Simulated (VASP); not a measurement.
## Si2W: single point with PBEsol

The system is Si2W.

```
CELL_PARAMETERS angstrom
3.10642 0.00000 0.00000
0.00000 3.10642 0.00000
0.00000 0.00000 7.95642
ATOMIC_POSITIONS crystal
Si 0.00000 0.00000 0.33410
Si 0.50000 0.50000 0.16590
Si 0.50000 0.50000 0.83410
Si 0.00000 0.00000 0.66590
W 0.00000 0.00000 0.00000
W 0.50000 0.50000 0.50000
```

This cell differs from its parent crystal: biaxial strain in the a-b plane: -3.0 %.

| Quantity | Value |
| --- | --- |
| Program | VASP 6.6.1 |
| Task | single point |
| Functional | PBEsol |
| Potentials or basis | VASP PAW PBE potentials, release 64 (Si, W_sv) |
| Cutoff | 520 eV |
| k mesh | 12 × 12 × 6 |
| Occupations | gaussian, width 0.1 eV |
| Spin | no spin polarisation |

The pressure is 10.9 GPa. The largest force is 0.043 eV/Å. The band gap on the k mesh is zero (bands 22 and 23 overlap by 1.31 eV).

Forces on the atoms (eV/Å):
```
Si   0.000  0.000 -0.043
Si   0.000  0.000  0.043
Si   0.000  0.000 -0.043
Si   0.000  0.000  0.043
W    0.000  0.000  0.000
W    0.000  0.000  0.000
```

Stress tensor (GPa, compression positive):
```
17.62  0.00  0.00
 0.00 17.62  0.00
 0.00  0.00 -2.41
```

Levels at points of the mesh, in eV from the Fermi level:
| k point | band 20 | band 21 | band 22 | band 23 | band 24 | band 25 |
| --- | --- | --- | --- | --- | --- | --- |
| (0.00, 0.00, 0.00) | -0.69 | -0.60 | -0.60 | 0.88 | 1.03 | 2.62 |
| (0.50, 0.00, 0.00) | -2.73 | -0.65 | -0.65 | 1.83 | 1.83 | 3.36 |
| (0.50, 0.50, 0.00) | -3.92 | -1.77 | -1.77 | 2.41 | 2.41 | 3.32 |
| (0.00, 0.00, 0.50) | -2.28 | 0.95 | 0.95 | 1.72 | 1.72 | 1.72 |
| (0.50, 0.00, 0.50) | -2.77 | -0.45 | -0.45 | 3.08 | 3.08 | 3.09 |
| (0.50, 0.50, 0.50) | -2.75 | -2.75 | -2.75 | -0.19 | -0.19 | 3.40 |

Run time: 100 s on 1 thread of AMD EPYC 9R45 96-Core Processor (Zen 5) (shared host), peak memory 0.29 GiB.

Caveat: the cell differs from its parent crystal (biaxial strain in the a-b plane: -3.0 %); the stress differs along the axes, from -2 to 18 GPa; the PAW data sets were made with another functional, which shifts forces and pressure a little; spin-orbit coupling is left out, which moves the levels of the heavy elements.
